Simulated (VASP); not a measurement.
# SrTiC2 (P6/mmm) in VASP: further runs

Runs on SrTiC2. Level: PBE. Tasks: single point.

Program: VASP 6.6.1. These are calculated values, not measurements. Logs are shortened: lines on timing, memory, paths and dates and some standing lists are left out, and cuts for length are marked.

### Step 1. The cell of the first run

It takes space group P6/mmm (No. 191, hexagonal). The conventional cell has a = 3.916 Å, b = 3.916 Å, c = 5.941 Å, α = 90.00°, β = 90.00°, γ = 120.00°. Within 4.0 Å of Sr (site symmetry 6/mmm) lie 2 Ti at 2.97 Å and 12 C at 3.73 Å and 6 Sr at 3.92 Å. Ti (site symmetry 6/mmm) has 6 C at 2.26 Å and 2 Sr at 2.97 Å within 3.0 Å. Within 3.0 Å of C (site symmetry -6m2) lie 3 Ti at 2.26 Å and 3 C at 2.26 Å.

The cell was generated, and may not be a known phase.

### Step 2. Single point, PBE

INCAR reads:

```
PREC = Accurate ; ENCUT = 600
EDIFF = 1E-6 ; ISMEAR = 0
SIGMA = 0.1 ; LREAL = False
LASPH = True ; NELM = 120
ALGO = Normal ; ISIF = 2
LWAVE = False ; LCHARG = False
GGA = PE ; NBANDS = 23
GGA_COMPAT = False
```

KPOINTS reads:

```
Automatic mesh
0
Gamma
  6 6 4
```

POSCAR reads:

```
SrTiC2
1.0
    3.9155868900      0.0000000000      0.0000000000
   -1.9577934400      3.3909977200      0.0000000000
    0.0000000000      0.0000000000      5.9406294400
Sr Ti C
1 1 2
Direct
    0.0000000000      0.0000000000      0.5000000000
    0.0000000000      0.0000000000      0.0000000000
    0.3333333300      0.6666666700      0.0000000000
    0.6666666700      0.3333333300      0.0000000000
```

Potentials or basis: VASP PAW PBE potentials, release 64 (Sr_sv, Ti_sv, C).

Command:

```
$ cat potpaw_PBE.64/Sr_sv/POTCAR potpaw_PBE.64/Ti_sv/POTCAR potpaw_PBE.64/C/POTCAR > POTCAR
$ mpirun -np 1 vasp_std > vasp.out
```

OUTCAR:

```text
PREC = Accurate
   ENCUT = 600
   EDIFF = 1E-6
   ISMEAR = 0
   LREAL = False
   LASPH = True
   NELM = 120
   ISIF = 2
   GGA = PE

 ion  position               nearest neighbor table
   1  0.000  0.000  0.500-   2 2.97   2 2.97
   2  0.000  0.000  0.000-   3 2.26   4 2.26   3 2.26   4 2.26   4 2.26   3 2.26   1 2.97   1 2.97

   3  0.333  0.667  0.000-   2 2.26   2 2.26   2 2.26
   4  0.667  0.333  0.000-   2 2.26   2 2.26   2 2.26

  LATTYP: Found a hexagonal cell.
 ALAT       =     3.9155868900
 C/A-ratio  =     1.5171747191

  Lattice vectors:

 A1 = (   3.9155868900,   0.0000000000,   0.0000000000)
 A2 = (  -1.9577934400,   3.3909977200,   0.0000000000)
 A3 = (   0.0000000000,   0.0000000000,   5.9406294400)

Analysis of symmetry for initial positions (statically):
=====================================================================
 Subroutine PRICEL returns:
 Original cell was already a primitive cell.

 Routine SETGRP: Setting up the symmetry group for a
 hexagonal supercell.

 Subroutine GETGRP returns: Found 24 space group operations
 (whereof 24 operations were pure point group operations)
 out of a pool of 24 trial point group operations.

The static configuration has the point symmetry D_6h.

Analysis of symmetry for dynamics (positions and initial velocities):
=====================================================================
 Subroutine PRICEL returns:
 Original cell was already a primitive cell.

 Routine SETGRP: Setting up the symmetry group for a
 hexagonal supercell.

 Subroutine GETGRP returns: Found 24 space group operations
 (whereof 24 operations were pure point group operations)
 out of a pool of 24 trial point group operations.

The dynamic configuration has the point symmetry D_6h.

 Subroutine INISYM returns: Found 24 space group operations
 (whereof 24 operations are pure point group operations),
 and found     1 'primitive' translations

----------------------------------------------------------------------------------------

                                     Primitive cell

  volume of cell :      78.8782

  direct lattice vectors                    reciprocal lattice vectors
     3.915586890  0.000000000  0.000000000     0.255389557  0.147449229  0.000000000
    -1.957793440  3.390997720  0.000000000     0.000000000  0.294898458  0.000000000
     0.000000000  0.000000000  5.940629440     0.000000000  0.000000000  0.168332331

  length of vectors
     3.915586890  3.915586890  5.940629440     0.294898458  0.294898458  0.168332331

  position of ions in fractional coordinates (direct lattice)
     0.000000000  0.000000000  0.500000000
     0.000000000  0.000000000  0.000000000
     0.333333330  0.666666670  0.000000000
     0.666666670  0.333333330  0.000000000

  ion indices of the primitive-cell ions
   primitive index   ion index
                 1           1
                 2           2
                 3           3
                 4           4

----------------------------------------------------------------------------------------

 KPOINTS: Automatic mesh

Automatic generation of k-mesh.
 Grid dimensions read from file:
 generate k-points for:    6    6    4

 Generating k-lattice:

  Cartesian coordinates                     Fractional coordinates (reciprocal lattice)
     0.042564926  0.024574871  0.000000000     0.166666667 -0.000000000  0.000000000
     0.000000000  0.049149743  0.000000000     0.000000000  0.166666667  0.000000000
     0.000000000  0.000000000  0.042083083     0.000000000  0.000000000  0.250000000

  Length of vectors
     0.049149743  0.049149743  0.042083083

  Shift w.r.t. Gamma in fractional coordinates (k-lattice)
     0.000000000  0.000000000  0.000000000

 Subroutine IBZKPT returns following result:
 ===========================================

 Found     21 irreducible k-points:

 Following reciprocal coordinates:
            Coordinates               Weight
  0.000000  0.000000  0.000000      1.000000
  0.166667  0.000000  0.000000      6.000000
  0.333333  0.000000  0.000000      6.000000
  0.500000  0.000000  0.000000      3.000000
  0.166667  0.166667  0.000000      6.000000
  0.333333  0.166667  0.000000     12.000000
[... 13 lines left out ...]
  0.333333  0.166667  0.500000     12.000000
  0.333333  0.333333  0.500000      2.000000
   k-points           NKPTS =     21   k-points in BZ     NKDIM =     21   number of bands    NBANDS=     23
   number of dos      NEDOS =    301   number of ions     NIONS =      4
   total plane-waves  NPLWV =  49152
   dimension x,y,z NGX =    32 NGY =   32 NGZ =   48
   dimension x,y,z NGXF=    64 NGYF=   64 NGZF=   96
   ions per type =               1   1   2
   NGX,Y,Z   is equivalent  to a cutoff of  13.59, 13.59, 13.43 a.u.
   NGXF,Y,Z  is equivalent  to a cutoff of  27.17, 27.17, 26.87 a.u.
 SYSTEM =  unknown system
   PREC   = accura    normal or accurate (medium, high low for compatibility)
   ISTART =      0    job   : 0-new  1-cont  2-samecut
   ICHARG =      2    charge: 1-file 2-atom 10-const
   ISPIN  =      1    spin polarized calculation?
   LNONCOLLINEAR =      F non collinear calculations
   LSORBIT =      F    spin-orbit coupling
   LASPH  =      T    aspherical Exc in radial PAW
   ENCUT  =  600.0 eV  44.10 Ry    6.64 a.u.   7.82  7.82 11.86*2*pi/ulx,y,z
   NELM   =    120;   NELMIN=  2; NELMDL= -5     # of ELM steps
   EDIFF  = 0.1E-05   stopping-criterion for ELM
   LREAL  =      F    real-space projection
   EDIFFG = 0.1E-04   stopping-criterion for IOM
   NSW    =      0    number of steps for IOM
   IBRION =     -1    ionic relax: 0-MD 1-quasi-New 2-CG
   NFREE  =      0    steps in history (QN), initial steepest desc. (CG)
   ISIF   =      2    stress and relaxation
   ISYM   =      2    0-nonsym 1-usesym 2-fastsym
   POTIM  = 0.5000    time-step for ionic-motion
   TEBEG  =    0.0;   TEEND  =   0.0 temperature during run
   PSTRESS=    0.0 pullay stress
   NELECT =      30.0000    total number of electrons
   NUPDOWN=      -1.0000    fix difference up-down
   EMIN   =  10.00;   EMAX   =-10.00  energy-range for DOS
   EFERMI =   0.00;   METHOD = LEGACY
   ISMEAR =     0;   SIGMA  =   0.10  broadening in eV -4-tet -1-fermi 0-gaus
   EFERMI_NEDOS =   21; number of points for ismear=-14 and -15
   IALGO  =     38    algorithm
   IMIX   =      4    mixing-type and parameters
     AMIX     =   0.40;   BMIX     =  1.00
     AMIX_MAG =   1.60;   BMIX_MAG =  1.00
  volume/ion in A,a.u.               =      19.72       133.07
  Fermi-wavevector in a.u.,A,eV,Ry     =   1.186123  2.241447 19.141863  1.406887
  Thomas-Fermi vector in A             =   2.322302
   LORBIT       =      0    0 simple, 1 ext, 2 COOP (PROOUT), +10 PAW based schemes
   GGA     = PE    functional components
   LHFCALC =     F    Hartree Fock is set to
   AEXX    =    0.0000 exact exchange contribution
   IVDW    =     0    specifies the selected vdW correction
   LEPSILON=     F    determine dielectric tensor
   LRPA    =     F    only Hartree local field effects (RPA)
 non-spin polarized calculation
 Gauss-broadening in eV      SIGMA  =   0.10
  energy-cutoff  :      600.00
  volume of cell :       78.88
 maximum number of plane-waves:      2652
 NGX is ok and might be reduce to    32

 number of electron      29.9999993 magnetization

 Free energy of the ion-electron system (eV)
  ---------------------------------------------------
  ext. energy  EPLUGINS =         0.00000000
  ---------------------------------------------------
  free energy    TOTEN  =       -21.47720477 eV

  energy without entropy =      -21.44694462  energy(sigma->0) =      -21.46207470

 E-fermi :   4.1162     XC(G=0):  -9.4906

 val. band max:        4.0972985776   @ k =   0.1667   0.0000   0.5000
 cond. band min:       4.1268880602   @ k =   0.5000   0.0000   0.0000
 fundamental gap:      0.0295894826
 Fermi energy:         4.1161568082

 k-point     1 :       0.0000    0.0000    0.0000
  band No.  band energies     occupation
      1     -52.5442      2.00000
      2     -32.3354      2.00000
      3     -29.0552      2.00000
      4     -28.7140      2.00000
      5     -28.7140      2.00000
      6     -14.3683      2.00000
[... 15 lines left out ...]
     22       6.9286      0.00000
     23       9.3549      0.00000

 k-point     2 :       0.1667    0.0000    0.0000
  band No.  band energies     occupation
      1     -52.5437      2.00000
      2     -32.3280      2.00000
      3     -29.0543      2.00000
      4     -28.7256      2.00000
      5     -28.7170      2.00000
      6     -14.3549      2.00000
[... 15 lines left out ...]
     22       7.4216      0.00000
     23       8.6091      0.00000

 k-point     3 :       0.3333    0.0000    0.0000
  band No.  band energies     occupation
      1     -52.5426      2.00000
      2     -32.3131      2.00000
      3     -29.0524      2.00000
      4     -28.7487      2.00000
      5     -28.7231      2.00000
      6     -14.4665      2.00000
[... 15 lines left out ...]
     22       7.8594      0.00000
     23       8.7542      0.00000

 k-point     4 :       0.5000    0.0000    0.0000
  band No.  band energies     occupation
      1     -52.5421      2.00000
      2     -32.3057      2.00000
      3     -29.0514      2.00000
      4     -28.7602      2.00000
      5     -28.7261      2.00000
      6     -14.5506      2.00000
[... 15 lines left out ...]
     22       7.7182      0.00000
     23       7.8583      0.00000

 k-point     5 :       0.1667    0.1667    0.0000
  band No.  band energies     occupation
      1     -52.5429      2.00000
      2     -32.3169      2.00000
      3     -29.0528      2.00000
      4     -28.7408      2.00000
      5     -28.7237      2.00000
      6     -14.4070      2.00000
[... 15 lines left out ...]
     22       8.0608      0.00000
     23       8.4056      0.00000

 k-point     6 :       0.3333    0.1667    0.0000
  band No.  band energies     occupation
      1     -52.5421      2.00000
      2     -32.3057      2.00000
      3     -29.0514      2.00000
      4     -28.7544      2.00000
      5     -28.7319      2.00000
      6     -14.5067      2.00000
[... 15 lines left out ...]
     22       7.7567      0.00000
     23       8.6147      0.00000

 k-point     7 :       0.3333    0.3333    0.0000
  band No.  band energies     occupation
      1     -52.5418      2.00000
      2     -32.3020      2.00000
      3     -29.0509      2.00000
      4     -28.7468      2.00000
      5     -28.7468      2.00000
      6     -14.4457      2.00000
[... 275 lines left out ...]
     22       6.9878      0.00000
     23       7.8574      0.00000

 k-point    18 :       0.5000    0.0000    0.5000
  band No.  band energies     occupation
      1     -52.5420      2.00000
      2     -32.3111      2.00000
      3     -29.0405      2.00000
      4     -28.7601      2.00000
      5     -28.7261      2.00000
      6     -14.5509      2.00000
[... 15 lines left out ...]
     22       7.4339      0.00000
     23       7.8532      0.00000

 k-point    19 :       0.1667    0.1667    0.5000
  band No.  band energies     occupation
      1     -52.5429      2.00000
      2     -32.3223      2.00000
      3     -29.0419      2.00000
      4     -28.7408      2.00000
      5     -28.7237      2.00000
      6     -14.4073      2.00000
[... 15 lines left out ...]
     22       6.8384      0.00000
     23       7.8326      0.00000

 k-point    20 :       0.3333    0.1667    0.5000
  band No.  band energies     occupation
      1     -52.5420      2.00000
      2     -32.3111      2.00000
      3     -29.0405      2.00000
      4     -28.7544      2.00000
      5     -28.7319      2.00000
      6     -14.5070      2.00000
[... 15 lines left out ...]
     22       7.0035      0.00000
     23       7.5763      0.00000

 k-point    21 :       0.3333    0.3333    0.5000
  band No.  band energies     occupation
      1     -52.5418      2.00000
      2     -32.3074      2.00000
      3     -29.0401      2.00000
      4     -28.7468      2.00000
      5     -28.7468      2.00000
      6     -14.4462      2.00000
[... 15 lines left out ...]
     22       7.3815      0.00000
     23       7.3815      0.00000

------------------------ aborting loop because EDIFF is reached ----------------------------------------

  FORCE on cell =-STRESS in cart. coord.  units (eV):
  Direction    XX          YY          ZZ          XY          YZ          ZX
  --------------------------------------------------------------------------------------
  -------------------------------------------------------------------------------------
  Total       -3.6976070     -3.6976070      0.6138046     -0.0000000     -0.0000000      0.0000000
  in kB      -75.1059786    -75.1059787     12.4676287     -0.0000001     -0.0000000      0.0000000
  external PRESSURE =     -45.9147762 kB  Pullay stress =       0.0000000 kB

 VOLUME and BASIS-vectors are now :
 -----------------------------------------------------------------------------
  energy-cutoff  :      600.00
  volume of cell :       78.88
      direct lattice vectors                 reciprocal lattice vectors
     3.915586890  0.000000000  0.000000000     0.255389557  0.147449229  0.000000000
    -1.957793440  3.390997720  0.000000000     0.000000000  0.294898458  0.000000000
     0.000000000  0.000000000  5.940629440     0.000000000  0.000000000  0.168332331

 POSITION                                       TOTAL-FORCE (eV/Angst)
 -----------------------------------------------------------------------------------
      0.00000      0.00000      2.97031         0.000000      0.000000      0.000000
      0.00000      0.00000      0.00000         0.000000      0.000000      0.000000
     -0.00000      2.26067      0.00000        -0.000000      0.000000      0.000000
      1.95779      1.13033      0.00000         0.000000     -0.000000      0.000000
 -----------------------------------------------------------------------------------
    total drift:                               -0.000000      0.000000      0.000000

  FREE ENERGIE OF THE ION-ELECTRON SYSTEM (eV)
  ---------------------------------------------------
  free  energy   TOTEN  =       -21.4772047732 eV

  energy  without entropy=      -21.4469446207  energy(sigma->0) =      -21.46207470
```

It took 42 s on 1 thread of Intel Xeon 8481C, shared host; peak memory 0.25 GiB.

What came out:

| Item | Value |
| --- | --- |
| Free energy | -21.4772 eV |
| Pressure | -4.6 GPa |
| Band gap on the k mesh | zero (bands 15 and 16 overlap by 0.73 eV) |

Caveat: the stress differs along the axes, from -8 to 1 GPa.

(Continued in part 2 of 2.)

The gap in the log of VASP goes by the Fermi energy; the results here count the filled bands.